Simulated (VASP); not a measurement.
# CdSe (F-43m) in VASP: a series of runs

The runs below take CdSe through single point, with PBE.

Everything below comes from runs of VASP 6.6.1. Logs are shortened: lines on timing, memory, paths and dates and some standing lists are left out, and cuts for length are marked.

### 1 The cell of the first run

It takes space group F-43m (No. 216, cubic). The conventional cell has a = 6.196 Å, b = 6.196 Å, c = 6.196 Å, α = 90.00°, β = 90.00°, γ = 90.00°. Within 3.5 Å of Cd (site symmetry -43m) lie 4 Se at 2.68 Å. Within 3.5 Å of Se (site symmetry -43m) lie 4 Cd at 2.68 Å.

### 2 Single point, PBE

The input, INCAR:

```
PREC     = Accurate       # precision mode
ENCUT    = 500            # plane-wave cutoff, eV
EDIFF    = 1E-6           # SCF threshold, eV
ISMEAR   = 0              # smearing method
SIGMA    = 0.02           # smearing width, eV
LREAL    = F              # projectors in reciprocal space
LASPH    = T              # aspherical terms in the spheres
NELM     = 120            # most SCF steps
ALGO     = Normal         # electronic algorithm
ISIF     = 2              # what is computed and relaxed
LWAVE    = F              # write WAVECAR
LCHARG   = T              # write CHGCAR
GGA      = PE             # functional
LELF     = T              # ELF
LVHAR    = T            
NBANDS   = 16             # bands
GGA_COMPAT= F
```

The input, KPOINTS:

```
Automatic mesh
0
Gamma
  10 10 10
```

The input, POSCAR:

```
CdSe
1.0
    0.0000000000      3.0980660513      3.0980660513
    3.0980660513      0.0000000000      3.0980660513
    3.0980660513      3.0980660513      0.0000000000
Cd Se
1 1
Direct
    0.0000000000      0.0000000000      0.0000000000
    0.2500000000      0.2500000000      0.2500000000
```

Potentials or basis: VASP PAW PBE potentials, release 64 (Cd, Se).

On the command line:

```bash
$ cat potpaw_PBE.64/Cd/POTCAR potpaw_PBE.64/Se/POTCAR > POTCAR
$ mpirun -np 1 vasp_std > vasp.out
```

OUTCAR:

```text
PREC = Accurate
   ENCUT = 500
   EDIFF = 1E-6
   ISMEAR = 0
   LREAL = F
   LASPH = T
   NELM = 120
   ISIF = 2
   GGA = PE

 ion  position               nearest neighbor table
   1  0.000  0.000  0.000-   2 2.68   2 2.68   2 2.68   2 2.68
   2  0.250  0.250  0.250-   1 2.68   1 2.68   1 2.68   1 2.68

  LATTYP: Found a face centered cubic cell.
 ALAT       =     6.1961321026

  Lattice vectors:

 A1 = (   0.0000000000,   3.0980660513,   3.0980660513)
 A2 = (   3.0980660513,   0.0000000000,   3.0980660513)
 A3 = (   3.0980660513,   3.0980660513,   0.0000000000)

Analysis of symmetry for initial positions (statically):
=====================================================================
 Subroutine PRICEL returns:
 Original cell was already a primitive cell.

 Routine SETGRP: Setting up the symmetry group for a
 face centered cubic supercell.

 Subroutine GETGRP returns: Found 24 space group operations
 (whereof 24 operations were pure point group operations)
 out of a pool of 48 trial point group operations.

The static configuration has the point symmetry T_d .

Analysis of symmetry for dynamics (positions and initial velocities):
=====================================================================
 Subroutine PRICEL returns:
 Original cell was already a primitive cell.

 Routine SETGRP: Setting up the symmetry group for a
 face centered cubic supercell.

 Subroutine GETGRP returns: Found 24 space group operations
 (whereof 24 operations were pure point group operations)
 out of a pool of 48 trial point group operations.

The dynamic configuration has the point symmetry T_d .

 Subroutine INISYM returns: Found 24 space group operations
 (whereof 24 operations are pure point group operations),
 and found     1 'primitive' translations

----------------------------------------------------------------------------------------

                                     Primitive cell

  volume of cell :      59.4706

  direct lattice vectors                    reciprocal lattice vectors
     0.000000000  3.098066051  3.098066051    -0.161391007  0.161391007  0.161391007
     3.098066051  0.000000000  3.098066051     0.161391007 -0.161391007  0.161391007
     3.098066051  3.098066051  0.000000000     0.161391007  0.161391007 -0.161391007

  length of vectors
     4.381327027  4.381327027  4.381327027     0.279537424  0.279537424  0.279537424

  position of ions in fractional coordinates (direct lattice)
     0.000000000  0.000000000  0.000000000
     0.250000000  0.250000000  0.250000000

  ion indices of the primitive-cell ions
   primitive index   ion index
                 1           1
                 2           2

----------------------------------------------------------------------------------------

 KPOINTS: Automatic mesh

Automatic generation of k-mesh.
 Grid dimensions read from file:
 generate k-points for:   10   10   10

 Generating k-lattice:

  Cartesian coordinates                     Fractional coordinates (reciprocal lattice)
    -0.016139101  0.016139101  0.016139101     0.100000000  0.000000000  0.000000000
     0.016139101 -0.016139101  0.016139101     0.000000000  0.100000000  0.000000000
     0.016139101  0.016139101 -0.016139101     0.000000000  0.000000000  0.100000000

  Length of vectors
     0.027953742  0.027953742  0.027953742

  Shift w.r.t. Gamma in fractional coordinates (k-lattice)
     0.000000000  0.000000000  0.000000000

 Subroutine IBZKPT returns following result:
 ===========================================

 Found     47 irreducible k-points:

 Following reciprocal coordinates:
            Coordinates               Weight
  0.000000  0.000000  0.000000      1.000000
  0.100000  0.000000  0.000000      8.000000
  0.200000  0.000000  0.000000      8.000000
  0.300000  0.000000  0.000000      8.000000
  0.400000  0.000000  0.000000      8.000000
  0.500000  0.000000  0.000000      4.000000
[... 16 lines left out ...]
  0.300000  0.300000  0.000000      6.000000
  0.400000  0.300000  0.000000     24.000000
 [... further k-points ...]
   k-points           NKPTS =     47   k-points in BZ     NKDIM =     47   number of bands    NBANDS=     16
   number of dos      NEDOS =    301   number of ions     NIONS =      2
   total plane-waves  NPLWV =  32768
   dimension x,y,z NGX =    32 NGY =   32 NGZ =   32
   dimension x,y,z NGXF=    64 NGYF=   64 NGZF=   64
   ions per type =               1   1
   NGX,Y,Z   is equivalent  to a cutoff of  12.14, 12.14, 12.14 a.u.
   NGXF,Y,Z  is equivalent  to a cutoff of  24.28, 24.28, 24.28 a.u.
 SYSTEM =  unknown system
   PREC   = accura    normal or accurate (medium, high low for compatibility)
   ISTART =      0    job   : 0-new  1-cont  2-samecut
   ICHARG =      2    charge: 1-file 2-atom 10-const
   ISPIN  =      1    spin polarized calculation?
   LNONCOLLINEAR =      F non collinear calculations
   LSORBIT =      F    spin-orbit coupling
   LASPH  =      T    aspherical Exc in radial PAW
   ENCUT  =  500.0 eV  36.75 Ry    6.06 a.u.   7.99  7.99  7.99*2*pi/ulx,y,z
   NELM   =    120;   NELMIN=  2; NELMDL= -5     # of ELM steps
   EDIFF  = 0.1E-05   stopping-criterion for ELM
   LREAL  =      F    real-space projection
   EDIFFG = 0.1E-04   stopping-criterion for IOM
   NSW    =      0    number of steps for IOM
   IBRION =     -1    ionic relax: 0-MD 1-quasi-New 2-CG
   NFREE  =      0    steps in history (QN), initial steepest desc. (CG)
   ISIF   =      2    stress and relaxation
   ISYM   =      2    0-nonsym 1-usesym 2-fastsym
   POTIM  = 0.5000    time-step for ionic-motion
   TEBEG  =    0.0;   TEEND  =   0.0 temperature during run
   PSTRESS=    0.0 pullay stress
   NELECT =      18.0000    total number of electrons
   NUPDOWN=      -1.0000    fix difference up-down
   EMIN   =  10.00;   EMAX   =-10.00  energy-range for DOS
   EFERMI =   0.00;   METHOD = LEGACY
   ISMEAR =     0;   SIGMA  =   0.02  broadening in eV -4-tet -1-fermi 0-gaus
   EFERMI_NEDOS =   21; number of points for ismear=-14 and -15
   IALGO  =     38    algorithm
   IMIX   =      4    mixing-type and parameters
     AMIX     =   0.40;   BMIX     =  1.00
     AMIX_MAG =   1.60;   BMIX_MAG =  1.00
  volume/ion in A,a.u.               =      29.74       200.66
  Fermi-wavevector in a.u.,A,eV,Ry     =   1.099170  2.077131 16.438224  1.208175
  Thomas-Fermi vector in A             =   2.235560
   LORBIT       =      0    0 simple, 1 ext, 2 COOP (PROOUT), +10 PAW based schemes
   GGA     = PE    functional components
   LHFCALC =     F    Hartree Fock is set to
   AEXX    =    0.0000 exact exchange contribution
   IVDW    =     0    specifies the selected vdW correction
   LEPSILON=     F    determine dielectric tensor
   LRPA    =     F    only Hartree local field effects (RPA)
 non-spin polarized calculation
 Gauss-broadening in eV      SIGMA  =   0.02
  energy-cutoff  :      500.00
  volume of cell :       59.47
 maximum number of plane-waves:      1524
   NGX = 15   NGY = 15   NGZ = 15

 number of electron      18.0000007 magnetization

 Free energy of the ion-electron system (eV)
  ---------------------------------------------------
  ext. energy  EPLUGINS =         0.00000000
  ---------------------------------------------------
  free energy    TOTEN  =        -5.49988321 eV

  energy without entropy =       -5.49988321  energy(sigma->0) =       -5.49988321

 E-fermi :   0.6276     XC(G=0):  -8.6355

 val. band max:        0.5149626649   @ k =   0.0000   0.0000   0.0000
 cond. band min:       1.0084981337   @ k =   0.0000   0.0000   0.0000
 fundamental gap:      0.4935354689
 Fermi energy:         0.6276396131

 k-point     1 :       0.0000    0.0000    0.0000
  band No.  band energies     occupation
      1     -11.7823      2.00000
      2      -7.2471      2.00000
      3      -7.2471      2.00000
      4      -7.2471      2.00000
      5      -6.9295      2.00000
      6      -6.9295      2.00000
[... 8 lines left out ...]
     15      11.4867      0.00000
     16      11.4867      0.00000

 k-point     2 :       0.1000    0.0000    0.0000
  band No.  band energies     occupation
      1     -11.7517      2.00000
      2      -7.2375      2.00000
      3      -7.2375      2.00000
      4      -7.2188      2.00000
      5      -6.9300      2.00000
      6      -6.9300      2.00000
[... 8 lines left out ...]
     15      10.9165      0.00000
     16      10.9165      0.00000

 k-point     3 :       0.2000    0.0000    0.0000
  band No.  band energies     occupation
      1     -11.6710      2.00000
      2      -7.2137      2.00000
      3      -7.2137      2.00000
      4      -7.1272      2.00000
      5      -6.9295      2.00000
      6      -6.9295      2.00000
[... 8 lines left out ...]
     15      10.4939      0.00000
     16      10.7874      0.00000

 k-point     4 :       0.3000    0.0000    0.0000
  band No.  band energies     occupation
      1     -11.5703      2.00000
      2      -7.1883      2.00000
      3      -7.1883      2.00000
      4      -6.9664      2.00000
      5      -6.9239      2.00000
      6      -6.9239      2.00000
[... 8 lines left out ...]
     15      10.7323      0.00000
     16      10.7323      0.00000

 k-point     5 :       0.4000    0.0000    0.0000
  band No.  band energies     occupation
      1     -11.4883      2.00000
      2      -7.1718      2.00000
      3      -7.1718      2.00000
      4      -6.9144      2.00000
      5      -6.9144      2.00000
      6      -6.7732      2.00000
[... 8 lines left out ...]
     15      11.6103      0.00000
     16      11.6103      0.00000

 k-point     6 :       0.5000    0.0000    0.0000
  band No.  band energies     occupation
      1     -11.4569      2.00000
      2      -7.1667      2.00000
      3      -7.1667      2.00000
      4      -6.9094      2.00000
      5      -6.9094      2.00000
      6      -6.6746      2.00000
[... 8 lines left out ...]
     15      12.4718      0.00000
     16      12.4718      0.00000
[... 267 lines left out ...]
 k-point    21 :      -0.3000    0.2000    0.0000
  band No.  band energies     occupation
      1     -11.4595      2.00000
      2      -7.1461      2.00000
      3      -7.1434      2.00000
      4      -6.9348      2.00000
      5      -6.9338      2.00000
      6      -6.7362      2.00000
[... 8 lines left out ...]
     15      11.4941      0.00000
     16      12.8386      0.00000

 k-point    22 :      -0.2000    0.2000    0.0000
  band No.  band energies     occupation
      1     -11.5363      2.00000
      2      -7.1738      2.00000
      3      -7.1608      2.00000
      4      -6.9703      2.00000
      5      -6.9411      2.00000
      6      -6.8735      2.00000
[... 8 lines left out ...]
     15      11.5845      0.00000
     16      12.6776      0.00000

 k-point    23 :       0.3000    0.3000    0.0000
  band No.  band energies     occupation
      1     -11.5018      2.00000
      2      -7.1090      2.00000
      3      -7.1090      2.00000
      4      -7.0687      2.00000
      5      -6.8970      2.00000
      6      -6.8850      2.00000
[... 8 lines left out ...]
     15      12.2128      0.00000
     16      14.0712      0.00000

 k-point    24 :       0.4000    0.3000    0.0000
  band No.  band energies     occupation
      1     -11.4379      2.00000
      2      -7.1011      2.00000
      3      -7.0817      2.00000
      4      -7.0357      2.00000
      5      -6.8919      2.00000
      6      -6.7774      2.00000
[... 8 lines left out ...]
     15      12.5903      0.00000
     16      13.8715      0.00000

 [... further k-points ...]

------------------------ aborting loop because EDIFF is reached ----------------------------------------

  FORCE on cell =-STRESS in cart. coord.  units (eV):
  Direction    XX          YY          ZZ          XY          YZ          ZX
  --------------------------------------------------------------------------------------
  -------------------------------------------------------------------------------------
  Total        0.0893093      0.0893093      0.0893093      0.0000000     -0.0000000      0.0000000
  in kB        2.4060545      2.4060545      2.4060545      0.0000000     -0.0000000      0.0000000
  external PRESSURE =       2.4060545 kB  Pullay stress =       0.0000000 kB

 VOLUME and BASIS-vectors are now :
 -----------------------------------------------------------------------------
  energy-cutoff  :      500.00
  volume of cell :       59.47
      direct lattice vectors                 reciprocal lattice vectors
     0.000000000  3.098066051  3.098066051    -0.161391007  0.161391007  0.161391007
     3.098066051  0.000000000  3.098066051     0.161391007 -0.161391007  0.161391007
     3.098066051  3.098066051  0.000000000     0.161391007  0.161391007 -0.161391007

 POSITION                                       TOTAL-FORCE (eV/Angst)
 -----------------------------------------------------------------------------------
      0.00000      0.00000      0.00000        -0.000000     -0.000000     -0.000000
      1.54903      1.54903      1.54903         0.000000      0.000000      0.000000
 -----------------------------------------------------------------------------------
    total drift:                                0.000000      0.000000      0.000000

  FREE ENERGIE OF THE ION-ELECTRON SYSTEM (eV)
  ---------------------------------------------------
  free  energy   TOTEN  =        -5.4998832070 eV

  energy  without entropy=       -5.4998832070  energy(sigma->0) =       -5.49988321
```

It took 32 s on 1 thread of Intel Xeon 8481C, shared host; peak memory 0.2 GiB.

Results:

```yaml
Free_energy: -5.4999 eV
Pressure: 0.2 GPa
Band_gap_on_the_k_mesh: 0.49 eV
```

Caveat: semilocal functionals underestimate gaps, and a narrow one can read as zero.

### 3 Single point, PBE

The input, INCAR:

```
SYSTEM = CdSe
PREC     = Accurate       ! precision mode
ENCUT    = 500            ! plane-wave cutoff, eV
EDIFF    = 1E-6           ! SCF threshold, eV
ISMEAR   = 0              ! smearing method
SIGMA    = 0.02           ! smearing width, eV
LREAL    = .False.        ! projectors in reciprocal space
LASPH    = .True.         ! aspherical terms in the spheres
NELM     = 120            ! most SCF steps
ALGO     = Normal         ! electronic algorithm
ISIF     = 2              ! what is computed and relaxed
LWAVE    = .False.        ! write WAVECAR
LCHARG   = .False.        ! write CHGCAR
GGA      = PE             ! functional
NBANDS   = 16             ! bands
GGA_COMPAT= .False.
```

The input, KPOINTS:

```
regular mesh
0
Gamma
  10 10 10
  0 0 0
```

POSCAR is that of step 2.

Potentials or basis: VASP PAW PBE potentials, release 64 (Cd, Se).

On the command line:

```bash
$ cat potpaw_PBE.64/Cd/POTCAR potpaw_PBE.64/Se/POTCAR > POTCAR
$ mpirun -np 1 vasp_std > vasp.out
```

Wall time 18 s (1 thread of Intel Xeon 8481C, shared host); peak memory 0.2 GiB.

The run converged. Its results:

```yaml
Free_energy: -5.4999 eV
Pressure: 0.2 GPa
Band_gap_on_the_k_mesh: 0.49 eV
```

Levels at points of the mesh, in eV from the valence-band top:
```tsv
k point	band 5	band 6	band 7	band 8	band 9	band 10	band 11	band 12	band 13	band 14
(0.00, 0.00, 0.00)	-7.44	-7.44	0.00	0.00	0.00	0.49	5.93	5.93	5.93	9.56
(0.50, 0.00, 0.00)	-7.42	-7.19	-4.07	-0.67	-0.67	2.32	6.43	6.43	7.25	9.89
(0.50, 0.50, 0.00)	-7.39	-7.13	-3.83	-1.67	-1.67	3.24	3.69	8.86	9.89	9.89
```

Caveat: semilocal functionals underestimate gaps, and a narrow one can read as zero.
